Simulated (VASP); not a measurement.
BN, 4 atoms in the cell. The structure is hexagonal, space group P6_3/mmc (No. 194). Conventional cell: a = 2.481 Å, b = 2.481 Å, c = 6.549 Å, α = 90.00°, β = 90.00°, γ = 120.00°. B (site symmetry -6m2) has 3 N at 1.43 Å within 1.9 Å. Within 1.9 Å of N (site symmetry -6m2) lie 3 B at 1.43 Å. 

| Quantity | Value |
| --- | --- |
| Program | VASP 6.6.1 |
| Task | relaxation of shape and atoms at fixed volume |
| Functional | PBE |
| Dispersion | D3(BJ) |
| Potentials or basis | VASP PAW PBE potentials, release 64 (B, N) |
| Cutoff | 600 eV |
| k mesh | 12 × 12 × 4 |
| Occupations | gaussian, width 0.02 eV |
| Spin | no spin polarisation |
| Dipole correction | no |
| Further INCAR settings | ALGO = Normal; EDIFF = 1e-07; IBRION = 2; EDIFFG = -0.01; NSW = 50; ISIF = 4 |

Potentials or basis: VASP PAW PBE potentials, release 64 (B, N).

Run with:

```sh
$ cat potpaw_PBE.64/B/POTCAR potpaw_PBE.64/N/POTCAR > POTCAR
$ mpirun -np 1 vasp_std > vasp.out
```

Hardware: 1 thread of Intel Xeon 8481C, with other jobs on the host.

How long does it take, and how much memory?

Wall time 50 s on 1 thread of Intel Xeon 8481C, on a shared host, peak memory 0.18 GiB. Counts: scf iterations 29, k points 57, ion steps 3.
